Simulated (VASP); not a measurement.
# HfO2 in VASP: further runs

The runs below take HfO2 through single point, with PBE+D3(BJ).

Program: VASP 6.6.1. These are calculated values, not measurements. Logs are shortened: lines on timing, memory, paths and dates and some standing lists are left out, and cuts for length are marked.

**1. The cell of the first run**

The cell holds a slab with vacuum, 3 atoms: a = 3.243 Å, b = 3.243 Å, c = 32.000 Å, α = 90.00°, β = 90.00°, γ = 120.00°.

**2. Single point, PBE+D3(BJ)**

INCAR

```
SYSTEM = HfO2
PREC = Accurate
ENCUT = 520
EDIFF = 1E-6
ISMEAR = 0
SIGMA = 0.02
LREAL = .False.
LASPH = .True.
NELM = 120
ALGO = Normal
ISIF = 2
LWAVE = .False.
LCHARG = .False.
LDIPOL = .True.
IDIPOL = 3
DIPOL = 0.5 0.5 0.500
GGA = PE
IVDW = 12
NBANDS = 18
GGA_COMPAT = .False.
NELMDL = -8
```

KPOINTS

```
Automatic mesh
0
Gamma
  12 12 1
  0 0 0
```

POSCAR

```
HfO2
1.0
    3.2427022892      0.0000000000      0.0000000000
   -1.6213511446      2.8082625594      0.0000000000
    0.0000000000      0.0000000000     32.0000000000
Hf O
1 2
Direct
    0.0000000000      0.0000000000      0.5000000000
    0.3333333333      0.6666666667      0.5304119444
    0.6666666667      0.3333333333      0.4695880556
```

Potentials or basis: VASP PAW PBE potentials, release 64 (Hf_pv, O).

Run with:

```
$ cat potpaw_PBE.64/Hf_pv/POTCAR potpaw_PBE.64/O/POTCAR > POTCAR
$ mpirun -np 1 vasp_std > vasp.out
```

OUTCAR:

```text
SYSTEM = HfO2
   PREC = Accurate
   ENCUT = 520
   EDIFF = 1E-6
   ISMEAR = 0
   LREAL = .False.
   LASPH = .True.
   NELM = 120
   ISIF = 2
   GGA = PE
   IVDW = 12
   NELMDL = -8
 IVDW          = 12

 ion  position               nearest neighbor table
   1  0.000  0.000  0.500-   2 2.11   3 2.11   3 2.11   2 2.11   3 2.11   2 2.11
   2  0.333  0.667  0.530-   1 2.11   1 2.11   1 2.11
   3  0.667  0.333  0.470-   1 2.11   1 2.11   1 2.11

  LATTYP: Found a hexagonal cell.
 ALAT       =     3.2427022892
 C/A-ratio  =     9.8683126436

  Lattice vectors:

 A1 = (   3.2427022892,   0.0000000000,   0.0000000000)
 A2 = (  -1.6213511446,   2.8082625594,   0.0000000000)
 A3 = (   0.0000000000,   0.0000000000,  32.0000000000)

Analysis of symmetry for initial positions (statically):
=====================================================================
 Subroutine PRICEL returns:
 Original cell was already a primitive cell.

 Routine SETGRP: Setting up the symmetry group for a
 hexagonal supercell.

 Subroutine GETGRP returns: Found 12 space group operations
 (whereof 12 operations were pure point group operations)
 out of a pool of 24 trial point group operations.

The static configuration has the point symmetry D_3d.

Analysis of symmetry for dynamics (positions and initial velocities):
=====================================================================
 Subroutine PRICEL returns:
 Original cell was already a primitive cell.

 Routine SETGRP: Setting up the symmetry group for a
 hexagonal supercell.

 Subroutine GETGRP returns: Found 12 space group operations
 (whereof 12 operations were pure point group operations)
 out of a pool of 24 trial point group operations.

The dynamic configuration has the point symmetry D_3d.

 Subroutine INISYM returns: Found 12 space group operations
 (whereof 12 operations are pure point group operations),
 and found     1 'primitive' translations

----------------------------------------------------------------------------------------

                                     Primitive cell

  volume of cell :     291.4035

  direct lattice vectors                    reciprocal lattice vectors
     3.242702289  0.000000000  0.000000000     0.308384770  0.178046030  0.000000000
    -1.621351145  2.808262559  0.000000000     0.000000000  0.356092060  0.000000000
     0.000000000  0.000000000 32.000000000     0.000000000  0.000000000  0.031250000

  length of vectors
     3.242702289  3.242702289 32.000000000     0.356092060  0.356092060  0.031250000

  position of ions in fractional coordinates (direct lattice)
     0.000000000  0.000000000  0.500000000
     0.333333333  0.666666667  0.530411944
     0.666666667  0.333333333  0.469588056

  ion indices of the primitive-cell ions
   primitive index   ion index
                 1           1
                 2           2
                 3           3

----------------------------------------------------------------------------------------

 KPOINTS: Automatic mesh

Automatic generation of k-mesh.
 Grid dimensions read from file:
 generate k-points for:   12   12    1

 Generating k-lattice:

  Cartesian coordinates                     Fractional coordinates (reciprocal lattice)
     0.025698731  0.014837169  0.000000000     0.083333333 -0.000000000  0.000000000
     0.000000000  0.029674338  0.000000000     0.000000000  0.083333333  0.000000000
     0.000000000  0.000000000  0.031250000     0.000000000  0.000000000  1.000000000

  Length of vectors
     0.029674338  0.029674338  0.031250000

  Shift w.r.t. Gamma in fractional coordinates (k-lattice)
     0.000000000  0.000000000  0.000000000

 Subroutine IBZKPT returns following result:
 ===========================================

 Found     19 irreducible k-points:

 Following reciprocal coordinates:
            Coordinates               Weight
  0.000000  0.000000  0.000000      1.000000
  0.083333 -0.000000  0.000000      6.000000
  0.166667 -0.000000  0.000000      6.000000
  0.250000 -0.000000  0.000000      6.000000
  0.333333 -0.000000  0.000000      6.000000
  0.416667 -0.000000  0.000000      6.000000
[... 11 lines left out ...]
  0.333333  0.250000  0.000000     12.000000
  0.333333  0.333333  0.000000      2.000000
   k-points           NKPTS =     19   k-points in BZ     NKDIM =     19   number of bands    NBANDS=     18
   number of dos      NEDOS =    301   number of ions     NIONS =      3
   total plane-waves  NPLWV = 138240
   dimension x,y,z NGX =    24 NGY =   24 NGZ =  240
   dimension x,y,z NGXF=    48 NGYF=   48 NGZF=  480
   ions per type =               1   2
   NGX,Y,Z   is equivalent  to a cutoff of  12.30, 12.30, 12.47 a.u.
   NGXF,Y,Z  is equivalent  to a cutoff of  24.61, 24.61, 24.94 a.u.
 SYSTEM =  HfO2
   PREC   = accura    normal or accurate (medium, high low for compatibility)
   ISTART =      0    job   : 0-new  1-cont  2-samecut
   ICHARG =      2    charge: 1-file 2-atom 10-const
   ISPIN  =      1    spin polarized calculation?
   LNONCOLLINEAR =      F non collinear calculations
   LSORBIT =      F    spin-orbit coupling
   LASPH  =      T    aspherical Exc in radial PAW
   ENCUT  =  520.0 eV  38.22 Ry    6.18 a.u.   6.03  6.03 59.50*2*pi/ulx,y,z
   NELM   =    120;   NELMIN=  2; NELMDL= -8     # of ELM steps
   EDIFF  = 0.1E-05   stopping-criterion for ELM
   LREAL  =      F    real-space projection
   EDIFFG = 0.1E-04   stopping-criterion for IOM
   NSW    =      0    number of steps for IOM
   IBRION =     -1    ionic relax: 0-MD 1-quasi-New 2-CG
   NFREE  =      0    steps in history (QN), initial steepest desc. (CG)
   ISIF   =      2    stress and relaxation
   ISYM   =      2    0-nonsym 1-usesym 2-fastsym
   POTIM  = 0.5000    time-step for ionic-motion
   TEBEG  =    0.0;   TEEND  =   0.0 temperature during run
   PSTRESS=    0.0 pullay stress
   NELECT =      22.0000    total number of electrons
   NUPDOWN=      -1.0000    fix difference up-down
   EMIN   =  10.00;   EMAX   =-10.00  energy-range for DOS
   EFERMI =   0.00;   METHOD = LEGACY
   ISMEAR =     0;   SIGMA  =   0.02  broadening in eV -4-tet -1-fermi 0-gaus
   EFERMI_NEDOS =   21; number of points for ismear=-14 and -15
   IALGO  =     38    algorithm
   IMIX   =      4    mixing-type and parameters
     AMIX     =   0.40;   BMIX     =  1.00
     AMIX_MAG =   1.60;   BMIX_MAG =  1.00
  volume/ion in A,a.u.               =      97.13       655.50
  Fermi-wavevector in a.u.,A,eV,Ry     =   0.691912  1.307524  6.513681  0.478742
  Thomas-Fermi vector in A             =   1.773696
   LORBIT       =      0    0 simple, 1 ext, 2 COOP (PROOUT), +10 PAW based schemes
   GGA     = PE    functional components
   LHFCALC =     F    Hartree Fock is set to
   AEXX    =    0.0000 exact exchange contribution
   IVDW    =    12    specifies the selected vdW correction
   LEPSILON=     F    determine dielectric tensor
   LRPA    =     F    only Hartree local field effects (RPA)
 non-spin polarized calculation
 Gauss-broadening in eV      SIGMA  =   0.02
  energy-cutoff  :      520.00
  volume of cell :      291.40
 maximum number of plane-waves:      7920
   NGX = 13   NGY = 13   NGZ =119

 dipolmoment           0.000000      0.000000      0.000000 electrons x Angstroem

 number of electron      22.0000011 magnetization

 dipolmoment           0.000000      0.000000     -0.000000 electrons x Angstroem

 Free energy of the ion-electron system (eV)
  ---------------------------------------------------
  ext. energy  EPLUGINS =         0.00000000
  ---------------------------------------------------
  free energy    TOTEN  =       -29.83683852 eV

  energy without entropy =      -29.83683852  energy(sigma->0) =      -29.83683852

 E-fermi :  -6.5149     XC(G=0):  -1.7576

 val. band max:       -6.6538443160   @ k =   0.1667   0.1667   0.0000
 cond. band min:      -1.8097426266   @ k =   0.5000  -0.0000   0.0000
 fundamental gap:      4.8441016894
 Fermi energy:        -6.5148854751

 k-point     1 :       0.0000    0.0000    0.0000
  band No.  band energies     occupation
      1     -35.7372      2.00000
      2     -35.2698      2.00000
      3     -35.2698      2.00000
      4     -23.7147      2.00000
      5     -21.8694      2.00000
      6     -10.1886      2.00000
[... 10 lines left out ...]
     17       1.2644      0.00000
     18       1.4508      0.00000

 k-point     2 :       0.0833   -0.0000    0.0000
  band No.  band energies     occupation
      1     -35.7260      2.00000
      2     -35.3274      2.00000
      3     -35.2798      2.00000
      4     -23.6048      2.00000
      5     -21.9374      2.00000
      6     -10.1569      2.00000
[... 10 lines left out ...]
     17       1.3929      0.00000
     18       1.5719      0.00000

 k-point     3 :       0.1667   -0.0000    0.0000
  band No.  band energies     occupation
      1     -35.6959      2.00000
      2     -35.4797      2.00000
      3     -35.3072      2.00000
      4     -23.3141      2.00000
      5     -22.1099      2.00000
      6     -10.0661      2.00000
[... 10 lines left out ...]
     17       1.7844      0.00000
     18       1.9376      0.00000

 k-point     4 :       0.2500   -0.0000    0.0000
  band No.  band energies     occupation
      1     -35.6948      2.00000
      2     -35.6377      2.00000
      3     -35.3442      2.00000
      4     -22.9747      2.00000
      5     -22.2774      2.00000
      6     -10.0255      2.00000
[... 270 lines left out ...]
      4     -22.5718      2.00000
      5     -22.2991      2.00000
      6      -9.9932      2.00000
[... 10 lines left out ...]
     17       4.2527      0.00000
     18       4.5003      0.00000

 k-point    18 :       0.3333    0.2500    0.0000
  band No.  band energies     occupation
      1     -35.9052      2.00000
      2     -35.6691      2.00000
      3     -35.5475      2.00000
      4     -22.5774      2.00000
      5     -22.2191      2.00000
      6     -10.0076      2.00000
[... 10 lines left out ...]
     17       4.8273      0.00000
     18       5.5310      0.00000

 k-point    19 :       0.3333    0.3333    0.0000
  band No.  band energies     occupation
      1     -35.8029      2.00000
      2     -35.8029      2.00000
      3     -35.5434      2.00000
      4     -22.3849      2.00000
      5     -22.3849      2.00000
      6      -9.5540      2.00000
[... 10 lines left out ...]
     17       5.3942      0.00000
     18       6.2114      0.00000

------------------------ aborting loop because EDIFF is reached ----------------------------------------

 vacuum level on the upper side and lower side of the slab       (xc-potential included)        -0.007        -0.007

 Edisp (eV)   -0.32083

 E8    (eV) :    -0.1451

  FORCE on cell =-STRESS in cart. coord.  units (eV):
  Direction    XX          YY          ZZ          XY          YZ          ZX
  --------------------------------------------------------------------------------------
  -------------------------------------------------------------------------------------
  Total      -0.76513    -0.76513    -0.43564    -0.00000     0.00000    -0.00000
  in kB      -4.20681    -4.20681    -2.39522    -0.00000     0.00000    -0.00000
  external pressure =       -3.60 kB  Pullay stress =        0.00 kB

 VOLUME and BASIS-vectors are now :
 -----------------------------------------------------------------------------
  energy-cutoff  :      520.00
  volume of cell :      291.40
      direct lattice vectors                 reciprocal lattice vectors
     3.242702289  0.000000000  0.000000000     0.308384770  0.178046030  0.000000000
    -1.621351145  2.808262559  0.000000000     0.000000000  0.356092060  0.000000000
     0.000000000  0.000000000 32.000000000     0.000000000  0.000000000  0.031250000

 POSITION                                       TOTAL-FORCE (eV/Angst)
 -----------------------------------------------------------------------------------
      0.00000      0.00000     16.00000        -0.000000      0.000000      0.000000
     -0.00000      1.87218     16.97318         0.000000      0.000000     -0.199797
      1.62135      0.93609     15.02682        -0.000000     -0.000000      0.199797
 -----------------------------------------------------------------------------------
    total drift:                                0.000000      0.000000      0.000000

  FREE ENERGIE OF THE ION-ELECTRON SYSTEM (eV)
  ---------------------------------------------------
  free  energy   TOTEN  =       -30.1576719957 eV

  energy  without entropy=      -30.1576719957  energy(sigma->0) =      -30.15767200

 vacuum level on the upper side and lower side of the slab         1.249         1.249
```

Wall time 4.2 min (1 thread of Intel Xeon (Emerald Rapids), shared host); peak memory 0.41 GiB.

What came out:

```yaml
Free_energy: -30.1577 eV
Largest_force: 0.200 eV/Å
Band_gap_on_the_k_mesh: 4.84 eV (least direct gap 5.08 eV)
Dispersion_energy_per_atom: -0.107 eV
```

Forces on the atoms (eV/Å):
```
Hf   0.000  0.000  0.000
O    0.000  0.000 -0.200
O    0.000  0.000  0.200
```

Caveat: spin-orbit coupling is left out, which moves the levels of the heavy elements.

**3. Single point, PBE+D3(BJ) (biaxial strain +0.040, then relaxed in part)**

INCAR is that of step 2.

KPOINTS

```
Automatic mesh
0
Gamma
  9 9 1
  0 0 0
```

POSCAR

```
HfO2
1.0
    3.3723544073      0.0000000000      0.0000000000
   -1.6861772037      2.9205445873      0.0000000000
    0.0000000000      0.0000000000     32.0000000000
Hf O
1 2
Direct
    0.0000000000      0.0000000000      0.5000000000
    0.3333333333      0.6666666667      0.5285442136
    0.6666666667      0.3333333333      0.4714557864
```

Potentials or basis: VASP PAW PBE potentials, release 64 (Hf_pv, O).

Run with:

```
$ cat potpaw_PBE.64/Hf_pv/POTCAR potpaw_PBE.64/O/POTCAR > POTCAR
$ mpirun -np 1 vasp_std > vasp.out
```

OUTCAR:

```text
SYSTEM = HfO2
   PREC = Accurate
   ENCUT = 520
   EDIFF = 1E-6
   ISMEAR = 0
   LREAL = .False.
   LASPH = .True.
   NELM = 120
   ISIF = 2
   GGA = PE
   IVDW = 12
   NELMDL = -8
 IVDW          = 12

 ion  position               nearest neighbor table
   1  0.000  0.000  0.500-   2 2.15   3 2.15   3 2.15   2 2.15   3 2.15   2 2.15
   2  0.333  0.667  0.529-   1 2.15   1 2.15   1 2.15
   3  0.667  0.333  0.471-   1 2.15   1 2.15   1 2.15

  LATTYP: Found a hexagonal cell.
 ALAT       =     3.3723544073
 C/A-ratio  =     9.4889196493

[... 440 lines left out ...]

  FORCE on cell =-STRESS in cart. coord.  units (eV):
  Direction    XX          YY          ZZ          XY          YZ          ZX
  --------------------------------------------------------------------------------------
  -------------------------------------------------------------------------------------
  Total      -4.99774    -4.99774    -0.35321     0.00000     0.00000     0.00000
  in kB     -25.40607   -25.40607    -1.79553     0.00000     0.00000     0.00000
  external pressure =      -17.54 kB  Pullay stress =        0.00 kB

 VOLUME and BASIS-vectors are now :
 -----------------------------------------------------------------------------
  energy-cutoff  :      520.00
  volume of cell :      315.17
      direct lattice vectors                 reciprocal lattice vectors
     3.372354407  0.000000000  0.000000000     0.296528739  0.171200947  0.000000000
    -1.686177204  2.920544587  0.000000000     0.000000000  0.342401895  0.000000000
     0.000000000  0.000000000 32.000000000     0.000000000  0.000000000  0.031250000

 POSITION                                       TOTAL-FORCE (eV/Angst)
 -----------------------------------------------------------------------------------
      0.00000      0.00000     16.00000         0.000000     -0.000000      0.000000
     -0.00000      1.94703     16.91341         0.000000     -0.000000     -0.168697
      1.68618      0.97351     15.08659        -0.000000      0.000000      0.168697
 -----------------------------------------------------------------------------------
    total drift:                                0.000000     -0.000000      0.000000

  FREE ENERGIE OF THE ION-ELECTRON SYSTEM (eV)
  ---------------------------------------------------
  free  energy   TOTEN  =       -29.9540062744 eV

  energy  without entropy=      -29.9540062744  energy(sigma->0) =      -29.95400627

 vacuum level on the upper side and lower side of the slab         1.149         1.149
```

OSZICAR:

```text
N       E                     dE             d eps       ncg     rms          rms(c)
DAV:   1     0.145426952054E+03    0.14543E+03   -0.96190E+03   544   0.864E+02
DAV:   2    -0.923214535830E+01   -0.15466E+03   -0.14522E+03   626   0.187E+02
DAV:   3    -0.351169739958E+02   -0.25885E+02   -0.25825E+02   488   0.808E+01
[... 17 lines left out ...]
DAV:  21    -0.296582042372E+02   -0.55528E-04   -0.21862E-06   534   0.427E-03    0.167E-03
DAV:  22    -0.296582180130E+02   -0.13776E-04   -0.31214E-07   524   0.180E-03    0.610E-04
DAV:  23    -0.296582271834E+02   -0.91704E-05   -0.34189E-07   440   0.149E-03    0.931E-04
DAV:  24    -0.296582283208E+02   -0.11374E-05   -0.22577E-08   522   0.596E-04    0.394E-04
DAV:  25    -0.296582290028E+02   -0.68195E-06   -0.64058E-09   438   0.324E-04
   1 F= -.29954006E+02 E0= -.29954006E+02  d E =-.119627E-15
```

Wall time 2.5 min (1 thread of Intel Xeon 8481C, shared host); peak memory 0.49 GiB.

What came out:

```yaml
Free_energy: -29.9540 eV
Largest_force: 0.169 eV/Å
Band_gap_on_the_k_mesh: 4.49 eV (least direct gap 4.92 eV)
Dispersion_energy_per_atom: -0.099 eV
```

Forces in eV/Å, atoms in the order of the input:
```
Hf   0.000  0.000  0.000
O    0.000  0.000 -0.169
O    0.000  0.000  0.169
```

Caveat: the cell differs from its parent crystal (biaxial strain +0.040, then relaxed in part); spin-orbit coupling is left out, which moves the levels of the heavy elements.

**4. Single point, PBE+D3(BJ)**

INCAR

```
SYSTEM = HfO2
  PREC = Accurate
  ENCUT = 520
  EDIFF = 1E-6
  ISMEAR = 0
  SIGMA = 0.1
  LREAL = .FALSE.
  LASPH = .TRUE.
  NELM = 120
  ALGO = Normal
  ISIF = 2
  LWAVE = .FALSE.
  LCHARG = .FALSE.
  LDIPOL = .TRUE.
  IDIPOL = 3
  DIPOL = 0.5 0.5 0.500
  GGA = PE
  IVDW = 12
  NBANDS = 18
  GGA_COMPAT = .FALSE.
  NELMDL = -8
```

KPOINTS

```
Automatic mesh
0
G
  9 9 1
  0 0 0
```

POSCAR

```
HfO2
1.0
    3.2426484686      0.0000000000      0.0000000000
   -1.6213242343      2.8082159493      0.0000000000
    0.0000000000      0.0000000000     32.0000000000
Hf O
1 2
Direct
    0.0000000000      0.0000000000      0.5000000000
    0.3333333333      0.6666666667      0.5304136562
    0.6666666667      0.3333333333      0.4695863438
```

Run with:

```
$ cat potpaw_PBE.64/Hf_pv/POTCAR potpaw_PBE.64/O/POTCAR > POTCAR
$ mpirun -np 1 vasp_std > vasp.out
```

It took 98 s on 1 thread of Intel Xeon 8481C, shared host; peak memory 0.4 GiB.

Results (log left out):

| Item | Value |
| --- | --- |
| Free energy | -30.1577 eV |
| Largest force | 0.200 eV/Å |
| Band gap on the k mesh | 4.88 eV (least direct gap 5.08 eV) |
| Dispersion energy per atom | -0.107 eV |

Forces in eV/Å, atoms in the order of the input:
```
Hf   0.000  0.000  0.000
O    0.000  0.000 -0.200
O    0.000  0.000  0.200
```

Levels at points of the mesh, in eV from the valence-band top:
```csv
k point,band 7,band 8,band 9,band 10,band 11,band 12,band 13,band 14,band 15,band 16
"(0.00, 0.00, 0.00)",-3.51,-3.17,-0.60,-0.23,-0.23,5.16,5.16,5.57,7.40,7.45
```

Caveat: spin-orbit coupling is left out, which moves the levels of the heavy elements.

(Part 1 of 2 ends here.)
